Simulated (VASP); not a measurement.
# Re in VASP: relaxation of the atoms with PBE

Aim: the relaxation of the atoms of Re with PBE.

All numbers are computed with VASP 6.6.1; they aren't measurements. Logs are shortened: lines on timing, memory, paths and dates and some standing lists are left out, and cuts for length are marked.

## 1. The cell of the first run

The cell holds a slab with vacuum, 7 atoms: a = 2.775 Å, b = 2.775 Å, c = 28.452 Å, α = 90.00°, β = 90.00°, γ = 120.00°.

## 2. Relaxation of the atoms, PBE

The input, INCAR:

```
SYSTEM = Re
ALGO = Fast ; DIPOL = 0.5 0.5 0.500
EDIFF = 1E-6 ; EDIFFG = -0.02
ENCUT = 520 ; GGA = PE
IBRION = 2 ; IDIPOL = 3
ISIF = 2 ; ISMEAR = 0
LASPH = .True. ; LCHARG = .False.
LDIPOL = .True. ; LREAL = .False.
LWAVE = .False. ; NELM = 60
NSW = 80 ; PREC = Accurate
SIGMA = 0.1
```

The input, KPOINTS:

```
k-points
0
Gamma
  15 15 1
  0 0 0
```

The input, POSCAR:

```
Re
1.0
    2.7748915462      0.0000000000      0.0000000000
   -1.3874457731      2.4031265718      0.0000000000
    0.0000000000      0.0000000000     28.4523938797
Re
7
Direct
    0.3333333333      0.6666666667      0.2635982066
    0.6666666667      0.3333333333      0.3423988044
    0.3333333333      0.6666666667      0.4211994022
    0.6666666667      0.3333333333      0.5000000000
    0.3333333333      0.6666666667      0.5788005978
    0.6666666667      0.3333333333      0.6576011956
    0.3333333333      0.6666666667      0.7364017934
```

Potentials or basis: VASP PAW PBE potentials, release 64 (Re).

Run with:

```console
> cat potpaw_PBE.64/Re/POTCAR > POTCAR
> mpirun -np 1 vasp_std > vasp.out
```

OUTCAR:

```text
SYSTEM = Re
   EDIFF = 1E-6
   EDIFFG = -0.02
   ENCUT = 520
   GGA = PE
   IBRION = 2
   ISIF = 2
   ISMEAR = 0
   LASPH = .True.
   LREAL = .False.
   NELM = 60
   NSW = 80
   PREC = Accurate

 ion  position               nearest neighbor table
   1  0.333  0.667  0.264-   2 2.76   2 2.76   2 2.76
   2  0.667  0.333  0.342-   1 2.76   3 2.76   1 2.76   3 2.76   1 2.76   3 2.76
   3  0.333  0.667  0.421-   4 2.76   2 2.76   4 2.76   2 2.76   4 2.76   2 2.76
   4  0.667  0.333  0.500-   3 2.76   5 2.76   3 2.76   5 2.76   3 2.76   5 2.76
   5  0.333  0.667  0.579-   4 2.76   6 2.76   4 2.76   6 2.76   4 2.76   6 2.76
   6  0.667  0.333  0.658-   7 2.76   5 2.76   7 2.76   5 2.76   7 2.76   5 2.76
   7  0.333  0.667  0.736-   6 2.76   6 2.76   6 2.76

  LATTYP: Found a hexagonal cell.
 ALAT       =     2.7748915462
 C/A-ratio  =    10.2535156441

  Lattice vectors:

 A1 = (   2.7748915462,   0.0000000000,   0.0000000000)
 A2 = (  -1.3874457731,   2.4031265718,   0.0000000000)
 A3 = (   0.0000000000,   0.0000000000,  28.4523938797)

Analysis of symmetry for initial positions (statically):
=====================================================================
 Subroutine PRICEL returns:
 Original cell was already a primitive cell.

 Routine SETGRP: Setting up the symmetry group for a
 hexagonal supercell.

 Subroutine GETGRP returns: Found 12 space group operations
 (whereof 12 operations were pure point group operations)
 out of a pool of 24 trial point group operations.

The static configuration has the point symmetry D_3h.

Analysis of symmetry for dynamics (positions and initial velocities):
=====================================================================
 Subroutine PRICEL returns:
 Original cell was already a primitive cell.

 Routine SETGRP: Setting up the symmetry group for a
 hexagonal supercell.

 Subroutine GETGRP returns: Found 12 space group operations
 (whereof 12 operations were pure point group operations)
 out of a pool of 24 trial point group operations.

The dynamic configuration has the point symmetry D_3h.

 Subroutine INISYM returns: Found 12 space group operations
 (whereof 12 operations are pure point group operations),
 and found     1 'primitive' translations

----------------------------------------------------------------------------------------

                                     Primitive cell

  volume of cell :     189.7324

  direct lattice vectors                    reciprocal lattice vectors
     2.774891546  0.000000000  0.000000000     0.360374445  0.208062283  0.000000000
    -1.387445773  2.403126572  0.000000000     0.000000000  0.416124565  0.000000000
     0.000000000  0.000000000 28.452393880     0.000000000  0.000000000  0.035146428

  length of vectors
     2.774891546  2.774891546 28.452393880     0.416124565  0.416124565  0.035146428

  position of ions in fractional coordinates (direct lattice)
     0.333333333  0.666666667  0.263598207
     0.666666667  0.333333333  0.342398804
     0.333333333  0.666666667  0.421199402
     0.666666667  0.333333333  0.500000000
     0.333333333  0.666666667  0.578800598
     0.666666667  0.333333333  0.657601196
     0.333333333  0.666666667  0.736401793

  ion indices of the primitive-cell ions
   primitive index   ion index
                 1           1
                 2           2
                 3           3
                 4           4
                 5           5
                 6           6
                 7           7

----------------------------------------------------------------------------------------

[... 57 lines left out ...]
   NGX,Y,Z   is equivalent  to a cutoff of  14.38, 14.38, 12.62 a.u.
   NGXF,Y,Z  is equivalent  to a cutoff of  28.76, 28.76, 25.24 a.u.
 SYSTEM =  Re
   PREC   = accura    normal or accurate (medium, high low for compatibility)
   ISTART =      0    job   : 0-new  1-cont  2-samecut
   ICHARG =      2    charge: 1-file 2-atom 10-const
   ISPIN  =      1    spin polarized calculation?
   LNONCOLLINEAR =      F non collinear calculations
   LSORBIT =      F    spin-orbit coupling
   LASPH  =      T    aspherical Exc in radial PAW
   ENCUT  =  520.0 eV  38.22 Ry    6.18 a.u.   5.16  5.16 52.90*2*pi/ulx,y,z
   NELM   =     60;   NELMIN=  2; NELMDL= -5     # of ELM steps
   EDIFF  = 0.1E-05   stopping-criterion for ELM
   LREAL  =      F    real-space projection
   EDIFFG = -.2E-01   stopping-criterion for IOM
   NSW    =     80    number of steps for IOM
   IBRION =      2    ionic relax: 0-MD 1-quasi-New 2-CG
   NFREE  =      1    steps in history (QN), initial steepest desc. (CG)
   ISIF   =      2    stress and relaxation
   ISYM   =      2    0-nonsym 1-usesym 2-fastsym
   POTIM  = 0.5000    time-step for ionic-motion
   TEBEG  =    0.0;   TEEND  =   0.0 temperature during run
   PSTRESS=    0.0 pullay stress
   NELECT =      49.0000    total number of electrons
   NUPDOWN=      -1.0000    fix difference up-down
   EMIN   =  10.00;   EMAX   =-10.00  energy-range for DOS
   EFERMI =   0.00;   METHOD = LEGACY
   ISMEAR =     0;   SIGMA  =   0.10  broadening in eV -4-tet -1-fermi 0-gaus
   EFERMI_NEDOS =   21; number of points for ismear=-14 and -15
   IALGO  =     68    algorithm
   IMIX   =      4    mixing-type and parameters
     AMIX     =   0.40;   BMIX     =  1.00
     AMIX_MAG =   1.60;   BMIX_MAG =  1.00
  volume/ion in A,a.u.               =      27.10       182.91
  Fermi-wavevector in a.u.,A,eV,Ry     =   1.042541  1.970116 14.788052  1.086891
  Thomas-Fermi vector in A             =   2.177210
   LORBIT       =      0    0 simple, 1 ext, 2 COOP (PROOUT), +10 PAW based schemes
   GGA     = PE    functional components
   LHFCALC =     F    Hartree Fock is set to
   AEXX    =    0.0000 exact exchange contribution
   IVDW    =     0    specifies the selected vdW correction
   LEPSILON=     F    determine dielectric tensor
   LRPA    =     F    only Hartree local field effects (RPA)
 conjugate gradient relaxation of ions
 non-spin polarized calculation
 RMM-DIIS sequential band-by-band and
 Gauss-broadening in eV      SIGMA  =   0.10
  energy-cutoff  :      520.00
  volume of cell :      189.73
 maximum number of plane-waves:      5141
 NGX is ok and might be reduce to    24

--------------------------------------- Ionic step        1  -------------------------------------------

 number of electron      48.9999998 magnetization

 Free energy of the ion-electron system (eV)
  ---------------------------------------------------
  ext. energy  EPLUGINS =         0.00000000
  ---------------------------------------------------
  free energy    TOTEN  =       -84.53627461 eV

  energy without entropy =      -84.51465716  energy(sigma->0) =      -84.52546588

------------------------ aborting loop EDIFF was not reached (unconverged)  ----------------------------

  FORCE on cell =-STRESS in cart. coord.  units (eV):
  Direction    XX          YY          ZZ          XY          YZ          ZX
  --------------------------------------------------------------------------------------
  -------------------------------------------------------------------------------------
  Total       -4.2405915     -4.2405915     -4.5302789     -0.0000000     -0.0000000      0.0000000
  in kB      -35.8092764    -35.8092764    -38.2555146     -0.0000000     -0.0000000      0.0000000
  external PRESSURE =     -36.6246891 kB  Pullay stress =       0.0000000 kB
[... 104 lines left out ...]
  FREE ENERGIE OF THE ION-ELECTRON SYSTEM (eV)
  ---------------------------------------------------
  free  energy   TOTEN  =       -84.7979340293 eV

  energy  without entropy=      -84.7760067312  energy(sigma->0) =      -84.78697038

[... ionic steps 4 to 7 ...]

--------------------------------------- Ionic step        8  -------------------------------------------

 number of electron      48.9999998 magnetization

------------------------ aborting loop because EDIFF is reached ----------------------------------------
[... 36 lines left out ...]
--------------------------------------- Ionic step        9  -------------------------------------------

 number of electron      48.9999997 magnetization

 dipolmoment           0.000000      0.000000     -0.000000 electrons x Angstroem

------------------------ aborting loop because EDIFF is reached ----------------------------------------

  FORCE on cell =-STRESS in cart. coord.  units (eV):
  Direction    XX          YY          ZZ          XY          YZ          ZX
  --------------------------------------------------------------------------------------
  -------------------------------------------------------------------------------------
  Total       -3.4455038     -3.4455038     -0.4250813      0.0000000     -0.0000000      0.0000000
  in kB      -29.0952335    -29.0952335     -3.5895593      0.0000000     -0.0000000      0.0000000
  external PRESSURE =     -20.5933421 kB  Pullay stress =       0.0000000 kB
[... 28 lines left out ...]
--------------------------------------- Ionic step       10  -------------------------------------------

 number of electron      48.9999997 magnetization

 dipolmoment           0.000000      0.000000      0.000000 electrons x Angstroem

 Free energy of the ion-electron system (eV)
  ---------------------------------------------------
  ext. energy  EPLUGINS =         0.00000000
  ---------------------------------------------------
  free energy    TOTEN  =       -84.80283019 eV

  energy without entropy =      -84.78159394  energy(sigma->0) =      -84.79221207

 E-fermi :   2.1432     XC(G=0):  -8.2019

 val. band max:        2.1397425745   @ k =   0.2000   0.1333   0.0000
 cond. band min:       2.1960342057   @ k =   0.0667   0.0000   0.0000
 fundamental gap:      0.0562916312
 Fermi energy:         2.1432166921

 k-point     1 :       0.0000    0.0000    0.0000
  band No.  band energies     occupation
      1      -7.4556      2.00000
      2      -6.9239      2.00000
      3      -6.1294      2.00000
      4      -5.1495      2.00000
      5      -4.5453      2.00000
      6      -4.3945      2.00000
[... 757 lines left out ...]
     28       4.6496      0.00000
     29       4.7379      0.00000

 [... further k-points ...]

------------------------ aborting loop because EDIFF is reached ----------------------------------------

 vacuum level on the upper side and lower side of the slab       (xc-potential included)        -0.009        -0.009

  FORCE on cell =-STRESS in cart. coord.  units (eV):
  Direction    XX          YY          ZZ          XY          YZ          ZX
  --------------------------------------------------------------------------------------
  -------------------------------------------------------------------------------------
  Total       -3.3526485     -3.3526485     -0.1445414     -0.0000000      0.0000000      0.0000000
  in kB      -28.3111256    -28.3111256     -1.2205666     -0.0000000      0.0000000      0.0000000
  external PRESSURE =     -19.2809393 kB  Pullay stress =       0.0000000 kB
[... 22 lines left out ...]
  FREE ENERGIE OF THE ION-ELECTRON SYSTEM (eV)
  ---------------------------------------------------
  free  energy   TOTEN  =       -84.8028301928 eV

  energy  without entropy=      -84.7815939414  energy(sigma->0) =      -84.79221207

 reached required accuracy - stopping structural energy minimisation

 vacuum level on the upper side and lower side of the slab         6.987         6.987
```

Wall time 78 min (1 thread of AMD EPYC 9755, shared host); peak memory 0.43 GiB.

Results:

```yaml
Free_energy: -84.8028 eV
Energy_gained_by_relaxing: 38.1 meV/atom
Ionic_steps: 10
Largest_force_after_relaxing: 0.019 eV/Å
```

Forces in eV/Å, atoms in the order of the input:
```
Re   0.000  0.000 -0.014
Re   0.000  0.000  0.019
Re   0.000  0.000  0.010
Re   0.000  0.000  0.000
Re   0.000  0.000 -0.010
Re   0.000  0.000 -0.019
Re   0.000  0.000  0.014
```

Step by step:
```csv
step,energy change (eV),largest force (eV/Å),pressure (GPa)
1,0.0000,1.4003,-3.66
2,-0.1838,0.1353,-2.47
3,-0.2617,0.1550,-2.65
4,-0.2636,0.0639,-2.56
5,-0.2639,0.0637,-2.52
6,-0.2636,0.1080,-2.42
7,-0.2640,0.0631,-2.49
8,-0.2648,0.0537,-2.38
9,-0.2664,0.0270,-2.06
10,-0.2666,0.0191,-1.93
```

Final structure:
```xyz
7
Lattice="2.7749 0.0000 0.0000 -1.3874 2.4031 0.0000 0.0000 0.0000 28.4524" Properties=species:S:1:pos:R:3 pbc="T T T"
Re    0.0000    1.6021    7.5858
Re    1.3874    0.8010    9.6927
Re    0.0000    1.6021   11.9986
Re    1.3874    0.8010   14.2262
Re    0.0000    1.6021   16.4538
Re    1.3874    0.8010   18.7597
Re    0.0000    1.6021   20.8666
```

Levels at points of the mesh, in eV from the Fermi level:
```tsv
k point	band 21	band 22	band 23	band 24	band 25	band 26	band 27	band 28
(0.00, 0.00, 0.00)	-1.32	-1.32	-1.10	-1.10	-0.89	-0.86	-0.86	0.31
```

Caveat: the bands computed are all filled at some k points, so no gap is given; spin-orbit coupling is left out, which moves the levels of the heavy elements.
